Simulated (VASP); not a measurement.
**Ca: vibrations by perturbation theory with PBEsol**

The system is Ca.

```
Ca
1.0
     3.85128    0.00000    0.00000
    -1.92564    3.33531    0.00000
     0.00000    0.00000    6.35158
Ca
2
Direct
  0.33333 0.66667 0.25000
  0.66667 0.33333 0.75000
```

This isn't the form of Ca at room conditions, which is fcc.

| Quantity | Value |
| --- | --- |
| Program | VASP 6.6.1 |
| Task | vibrations by perturbation theory |
| Functional | PBEsol |
| Potentials or basis | VASP PAW PBE potentials, release 64 (Ca_sv) |
| Cutoff | 520 eV |
| k mesh | 12 × 12 × 6 |
| Occupations | fermi-dirac, width 0.05 eV |
| Spin | no spin polarisation |
| Dipole correction | no |
| Further INCAR settings | ALGO = Normal; EDIFF = 1e-08; NBANDS = 17; IBRION = 8; NSW = 1 |

| Quantity | Value |
| --- | --- |
| Highest phonon frequency at Γ | 157 cm⁻¹ |

Phonon frequencies in cm⁻¹ (negative: imaginary):
```
              q point      frequencies
(0.000, 0.000, 0.000)  0 0 0 72 72 157
```

It took 19 min on 1 thread of Intel Xeon 8259CL (shared host), peak memory 0.84 GiB.
